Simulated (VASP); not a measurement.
# MoSeO in VASP: settings compared, part 2 of 2

VASP 6.6.1. The steps go on from the part before.

### Step 3. Single point, PBE

The input, INCAR:

```
PREC = Accurate
ENCUT = 520
EDIFF = 1E-6
ISMEAR = -1
SIGMA = 0.02
LREAL = False
LASPH = True
NELM = 120
ALGO = Normal
ISIF = 2
LWAVE = False
LCHARG = False
LDIPOL = True
IDIPOL = 3
DIPOL = 0.5 0.5 0.303
GGA = PE
NBANDS = 20
GGA_COMPAT = False
NELMDL = -8
```

The input, KPOINTS:

```
Automatic mesh
0
Gamma
  6 6 1
```

The input, POSCAR:

```
MoSeO
1.0
    3.1195298631      0.0000000000      0.0000000000
   -1.5597649316      2.7015921093      0.0000000000
    0.0000000000      0.0000000000     29.7142257640
Mo O Se
1 1 1
Direct
    0.0000000000      0.0000000000      0.3116551365
    0.3333333333      0.6666666667      0.3452924614
    0.6666666667      0.3333333333      0.2517080815
```

Potentials or basis: VASP PAW PBE potentials, release 64 (Mo_sv, O, Se).

Command:

```
> cat potpaw_PBE.64/Mo_sv/POTCAR potpaw_PBE.64/O/POTCAR potpaw_PBE.64/Se/POTCAR > POTCAR
> mpirun -np 1 vasp_std > vasp.out
```

OUTCAR:

```text
PREC = Accurate
   ENCUT = 520
   EDIFF = 1E-6
   ISMEAR = -1
   LREAL = False
   LASPH = True
   NELM = 120
   ISIF = 2
   GGA = PE
   NELMDL = -8

 ion  position               nearest neighbor table
   1  0.000  0.000  0.312-   2 2.06   2 2.06   2 2.06   3 2.53   3 2.53   3 2.53
   2  0.333  0.667  0.345-   1 2.06   1 2.06   1 2.06
   3  0.667  0.333  0.252-   1 2.53   1 2.53   1 2.53

  LATTYP: Found a hexagonal cell.
 ALAT       =     3.1195298631
 C/A-ratio  =     9.5252256167

  Lattice vectors:

 A1 = (   3.1195298631,   0.0000000000,   0.0000000000)
 A2 = (  -1.5597649316,   2.7015921093,   0.0000000000)
 A3 = (   0.0000000000,   0.0000000000,  29.7142257640)

Analysis of symmetry for initial positions (statically):
=====================================================================
 Subroutine PRICEL returns:
 Original cell was already a primitive cell.

 Routine SETGRP: Setting up the symmetry group for a
 hexagonal supercell.

 Subroutine GETGRP returns: Found  6 space group operations
 (whereof  6 operations were pure point group operations)
 out of a pool of 24 trial point group operations.

The static configuration has the point symmetry C_3v.

Analysis of symmetry for dynamics (positions and initial velocities):
=====================================================================
 Subroutine PRICEL returns:
 Original cell was already a primitive cell.

 Routine SETGRP: Setting up the symmetry group for a
 hexagonal supercell.

 Subroutine GETGRP returns: Found  6 space group operations
 (whereof  6 operations were pure point group operations)
 out of a pool of 24 trial point group operations.

The dynamic configuration has the point symmetry C_3v.

 Subroutine INISYM returns: Found  6 space group operations
 (whereof  6 operations are pure point group operations),
 and found     1 'primitive' translations

----------------------------------------------------------------------------------------

                                     Primitive cell

  volume of cell :     250.4225

  direct lattice vectors                    reciprocal lattice vectors
     3.119529863  0.000000000  0.000000000     0.320561124  0.185076051  0.000000000
    -1.559764932  2.701592109  0.000000000     0.000000000  0.370152103  0.000000000
     0.000000000  0.000000000 29.714225764     0.000000000  0.000000000  0.033653914

  length of vectors
     3.119529863  3.119529863 29.714225764     0.370152103  0.370152103  0.033653914

  position of ions in fractional coordinates (direct lattice)
     0.000000000  0.000000000  0.311655137
     0.333333333  0.666666667  0.345292461
     0.666666667  0.333333333  0.251708081

  ion indices of the primitive-cell ions
   primitive index   ion index
                 1           1
                 2           2
                 3           3

----------------------------------------------------------------------------------------

 KPOINTS: Automatic mesh

Automatic generation of k-mesh.
 Grid dimensions read from file:
 generate k-points for:    6    6    1

 Generating k-lattice:

  Cartesian coordinates                     Fractional coordinates (reciprocal lattice)
     0.053426854  0.030846009  0.000000000     0.166666667  0.000000000  0.000000000
     0.000000000  0.061692017  0.000000000     0.000000000  0.166666667  0.000000000
     0.000000000  0.000000000  0.033653914     0.000000000  0.000000000  1.000000000

  Length of vectors
     0.061692017  0.061692017  0.033653914

  Shift w.r.t. Gamma in fractional coordinates (k-lattice)
     0.000000000  0.000000000  0.000000000

 Subroutine IBZKPT returns following result:
 ===========================================

 Found      7 irreducible k-points:

 Following reciprocal coordinates:
            Coordinates               Weight
  0.000000  0.000000  0.000000      1.000000
  0.166667  0.000000  0.000000      6.000000
  0.333333 -0.000000  0.000000      6.000000
  0.500000  0.000000  0.000000      3.000000
  0.166667  0.166667  0.000000      6.000000
  0.333333  0.166667  0.000000     12.000000
  0.333333  0.333333  0.000000      2.000000
   k-points           NKPTS =      7   k-points in BZ     NKDIM =      7   number of bands    NBANDS=     20
   number of dos      NEDOS =    301   number of ions     NIONS =      3
   total plane-waves  NPLWV = 129024
   dimension x,y,z NGX =    24 NGY =   24 NGZ =  224
   dimension x,y,z NGXF=    48 NGYF=   48 NGZF=  448
   ions per type =               1   1   1
   NGX,Y,Z   is equivalent  to a cutoff of  12.79, 12.79, 12.53 a.u.
   NGXF,Y,Z  is equivalent  to a cutoff of  25.58, 25.58, 25.06 a.u.
 SYSTEM =  unknown system
   PREC   = accura    normal or accurate (medium, high low for compatibility)
   ISTART =      0    job   : 0-new  1-cont  2-samecut
   ICHARG =      2    charge: 1-file 2-atom 10-const
   ISPIN  =      1    spin polarized calculation?
   LNONCOLLINEAR =      F non collinear calculations
   LSORBIT =      F    spin-orbit coupling
   LASPH  =      T    aspherical Exc in radial PAW
   ENCUT  =  520.0 eV  38.22 Ry    6.18 a.u.   5.80  5.80 55.25*2*pi/ulx,y,z
   NELM   =    120;   NELMIN=  2; NELMDL= -8     # of ELM steps
   EDIFF  = 0.1E-05   stopping-criterion for ELM
   LREAL  =      F    real-space projection
   EDIFFG = 0.1E-04   stopping-criterion for IOM
   NSW    =      0    number of steps for IOM
   IBRION =     -1    ionic relax: 0-MD 1-quasi-New 2-CG
   NFREE  =      0    steps in history (QN), initial steepest desc. (CG)
   ISIF   =      2    stress and relaxation
   ISYM   =      2    0-nonsym 1-usesym 2-fastsym
   POTIM  = 0.5000    time-step for ionic-motion
   TEBEG  =    0.0;   TEEND  =   0.0 temperature during run
   PSTRESS=    0.0 pullay stress
   NELECT =      26.0000    total number of electrons
   NUPDOWN=      -1.0000    fix difference up-down
   EMIN   =  10.00;   EMAX   =-10.00  energy-range for DOS
   EFERMI =   0.00;   METHOD = LEGACY
   ISMEAR =    -1;   SIGMA  =   0.02  broadening in eV -4-tet -1-fermi 0-gaus
   EFERMI_NEDOS =   21; number of points for ismear=-14 and -15
   IALGO  =     38    algorithm
   IMIX   =      4    mixing-type and parameters
     AMIX     =   0.40;   BMIX     =  1.00
     AMIX_MAG =   1.60;   BMIX_MAG =  1.00
  volume/ion in A,a.u.               =      83.47       563.31
  Fermi-wavevector in a.u.,A,eV,Ry     =   0.769440  1.454031  8.055168  0.592038
  Thomas-Fermi vector in A             =   1.870429
   LORBIT       =      0    0 simple, 1 ext, 2 COOP (PROOUT), +10 PAW based schemes
   GGA     = PE    functional components
   LHFCALC =     F    Hartree Fock is set to
   AEXX    =    0.0000 exact exchange contribution
   IVDW    =     0    specifies the selected vdW correction
   LEPSILON=     F    determine dielectric tensor
   LRPA    =     F    only Hartree local field effects (RPA)
 non-spin polarized calculation
  energy-cutoff  :      520.00
  volume of cell :      250.42
 maximum number of plane-waves:      6763
 NGX is ok and might be reduce to    24
   NGX = 11   NGY = 11   NGZ =111

 number of electron      25.9999997 magnetization

 dipolmoment           0.000000      0.000000      0.060554 electrons x Angstroem

 Free energy of the ion-electron system (eV)
  ---------------------------------------------------
  ext. energy  EPLUGINS =         0.00000000
  ---------------------------------------------------
  free energy    TOTEN  =       -22.16004419 eV

  energy without entropy =      -22.15773688  energy(sigma->0) =      -22.15889054

 E-fermi :  -2.6260     XC(G=0):  -2.4209

 val. band max:       -2.6985002368   @ k =   0.0000   0.0000   0.0000
 cond. band min:      -2.6209946543   @ k =   0.3333   0.3333   0.0000
 fundamental gap:      0.0775055824
 Fermi energy:        -2.6259808746

 k-point     1 :       0.0000    0.0000    0.0000
  band No.  band energies     occupation
      1     -64.7372      2.00000
      2     -38.8374      2.00000
      3     -38.6449      2.00000
      4     -38.6449      2.00000
      5     -22.0759      2.00000
      6     -17.8072      2.00000
[... 12 lines left out ...]
     19       1.7143      0.00000
[... 122 lines left out ...]
      4     -38.7195      2.00000
      5     -21.6918      2.00000
      6     -15.6141      2.00000
[... 12 lines left out ...]
     19       5.3961      0.00000
     20       7.1914      0.00000

------------------------ aborting loop because EDIFF is reached ----------------------------------------

 vacuum level on the upper side and lower side of the slab       (xc-potential included)         0.631        -0.646

  FORCE on cell =-STRESS in cart. coord.  units (eV):
  Direction    XX          YY          ZZ          XY          YZ          ZX
  --------------------------------------------------------------------------------------
  -------------------------------------------------------------------------------------
  Total        0.8397964      0.8397964      0.7448802     -0.0000000      0.0000000     -0.0000000
  in kB        5.3729309      5.3729309      4.7656665     -0.0000000      0.0000000     -0.0000000
  external PRESSURE =       5.1705094 kB  Pullay stress =       0.0000000 kB

 VOLUME and BASIS-vectors are now :
 -----------------------------------------------------------------------------
  energy-cutoff  :      520.00
  volume of cell :      250.42
      direct lattice vectors                 reciprocal lattice vectors
     3.119529863  0.000000000  0.000000000     0.320561124  0.185076051  0.000000000
    -1.559764932  2.701592109  0.000000000     0.000000000  0.370152103  0.000000000
     0.000000000  0.000000000 29.714225764     0.000000000  0.000000000  0.033653914

 POSITION                                       TOTAL-FORCE (eV/Angst)
 -----------------------------------------------------------------------------------
      0.00000      0.00000      9.26059        -0.000000      0.000000     -0.157322
     -0.00000      1.80106     10.26010         0.000000     -0.000000      0.378844
      1.55976      0.90053      7.47931        -0.000000      0.000000     -0.221522
 -----------------------------------------------------------------------------------
    total drift:                               -0.000000     -0.000000     -0.000800

  FREE ENERGIE OF THE ION-ELECTRON SYSTEM (eV)
  ---------------------------------------------------
  free  energy   TOTEN  =       -22.1600441915 eV

  energy  without entropy=      -22.1577368848  energy(sigma->0) =      -22.15889054

 vacuum level on the upper side and lower side of the slab         2.911         1.611
```

OSZICAR:

```text
N       E                     dE             d eps       ncg     rms          rms(c)
DAV:   1     0.153181095907E+03    0.15318E+03   -0.13152E+04   392   0.982E+02
DAV:   2    -0.102068968096E+02   -0.16339E+03   -0.15690E+03   380   0.223E+02
DAV:   3    -0.251135859356E+02   -0.14907E+02   -0.14477E+02   392   0.616E+01
[... 20 lines left out ...]
DAV:  24    -0.221600307735E+02   -0.10364E-04   -0.21297E-07   276   0.163E-03    0.473E-04
DAV:  25    -0.221600386386E+02   -0.78651E-05   -0.25382E-07   264   0.159E-03    0.311E-04
DAV:  26    -0.221600417559E+02   -0.31173E-05   -0.79031E-08   260   0.864E-04    0.122E-04
DAV:  27    -0.221600435780E+02   -0.18221E-05   -0.44386E-08   252   0.608E-04    0.116E-04
DAV:  28    -0.221600441915E+02   -0.61344E-06   -0.86139E-09   236   0.323E-04
   1 F= -.22160044E+02 E0= -.22158891E+02  d E =-.230731E-02
```

stdout:

```text
POSCAR found type information on POSCAR MoO Se
 POSCAR found :  3 types and       3 ions
 scaLAPACK will be used
 LDA part: xc-table for (Slater+PW92), standard interpolation
 POSCAR, INCAR and KPOINTS ok, starting setup
 FFT: planning ... GRIDC
 FFT: planning ... GRID_SOFT
 FFT: planning ... GRID
 WAVECAR not read
 entering main loop
```

It took 88 s on 1 thread of Intel Xeon 8481C, shared host; peak memory 0.36 GiB.

Results:

- Free energy: -22.1600 eV
- Largest force: 0.379 eV/Å
- Band gap on the k mesh: zero (bands 13 and 14 overlap by 0.08 eV)

Forces on the atoms (eV/Å):
```
Mo   0.000  0.000 -0.157
O    0.000  0.000  0.379
Se   0.000  0.000 -0.222
```

Caveat: the k points lie up to 0.39 Å⁻¹ apart.

The gap in the log of VASP goes by the Fermi energy; the results here count the filled bands.